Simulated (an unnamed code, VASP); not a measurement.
**One calculation of Rh, two programs**

The input INCAR:

```
SYSTEM = Rh
PREC     = Accurate       ! precision mode
ENCUT    = 520            ! plane-wave cutoff, eV
EDIFF    = 1E-6           ! SCF threshold, eV
ISMEAR   = -1             ! smearing method
SIGMA    = 0.08           ! smearing width, eV
LREAL    = .False.        ! projectors in reciprocal space
LASPH    = .True.         ! aspherical terms in the spheres
NELM     = 80             ! most SCF steps
ALGO     = Normal         ! electronic algorithm
ISIF     = 2              ! what is computed and relaxed
LWAVE    = .False.        ! write WAVECAR
LCHARG   = .False.        ! write CHGCAR
GGA      = CA             ! functional
NBANDS   = 46             ! bands
```

Contents of KPOINTS:

```
Automatic mesh
0
Gamma
  14 10 1
  0 0 0
```

File POSCAR:

```
Rh
1.0
    2.6548623924      0.0000000000      0.0000000000
    0.0000000000      3.7545424016      0.0000000000
    0.0000000000      0.0000000000     21.3097000000
Rh
5
Direct
    0.0000000000      0.0000000000      0.3809811454
    0.5000000000      0.5000000000      0.4355730437
    0.0000000000      0.0000000000      0.5000000001
    0.5000000000      0.5000000000      0.5644269563
    0.0000000000      0.0000000000      0.6190188543
```

Input for the unnamed code:

```yaml
crystal:
  lattice:
    - [2.6548623924, 0.0, 0.0]
    - [0.0, 3.7545424016, 0.0]
    - [0.0, 0.0, 21.3097]
  atoms:
    - { symbol: Rh, position: [0.0, 0.0, 0.3809811454] }
    - { symbol: Rh, position: [0.5, 0.5, 0.4355730437] }
    - { symbol: Rh, position: [0.0, 0.0, 0.5000000001] }
    - { symbol: Rh, position: [0.5, 0.5, 0.5644269563] }
    - { symbol: Rh, position: [0.0, 0.0, 0.6190188543] }
kpoints:
  mp_grid: { grid: [14, 10, 1] }
scf:
  occupations: { method: fermi_dirac, width: 0.08 }
hamiltonian:
  xc: lda
  pseudopotentials: { kind: paw }
output:
  forces: true
  stress: true
  eigenvalues: true
  core_levels:
    shells: { Rh: ["3d"] }
    counted_from: fermi_level
    add_spin: false
  write_density: true
  write_potential: true
  elf: true
  volumetric_format: npy
```

Alike in both runs: task single point; functional LDA; k mesh 14 × 10 × 1; occupations fermi-dirac, width 0.08 eV; no spin polarisation.

|  | VASP | unnamed code |
| --- | --- | --- |
| version | VASP 6.6.1 | unnamed code |
| potentials or method | VASP PAW LDA potentials, release 64 (Rh_pv) | PAW with the unnamed code's default frozen-core files, scalar-relativistic |
| plane-wave cutoff (eV) | 520 | 420 |
| valence electrons in the cell | 75 | 85 |

|  | VASP | unnamed code | unnamed code less VASP |
| --- | --- | --- | --- |
| rms of the force components (eV/Å) | 0.022 | 0.004 | -0.0182 |

LDA's correlation is that of Perdew and Zunger in VASP and of Perdew and Wang (1992) in the unnamed code. Atom by atom the forces differ by 0.023 eV/Å (rms over components). VASP's potentials hold 75 valence electrons a cell and the unnamed code's 85, so a difference there can come from the potentials and not from the codes. The unnamed code's warnings: xc potential rough in thin density.

Cost of the runs:

|  | unnamed code | VASP |
| --- | --- | --- |
| wall time | 51 s | not given |
| run on | 2 threads | 1 core |
| processor | Intel Xeon 6975P-C (Granite Rapids) | Intel Xeon Platinum 8375C (Ice Lake) |
| launch command | `dft run input.yaml --threads 2 --pin off --max-ram 4096MiB --backend cpu --events-out ev --progress --plain --runs-dir out` | `mpirun -np 1 vasp_std > vasp.out` |

Each time is that of a single run on a shared host, so it is rough. A run may also have computed things that aren't shown. The unnamed code was a development build. These times show the scale of the cost.
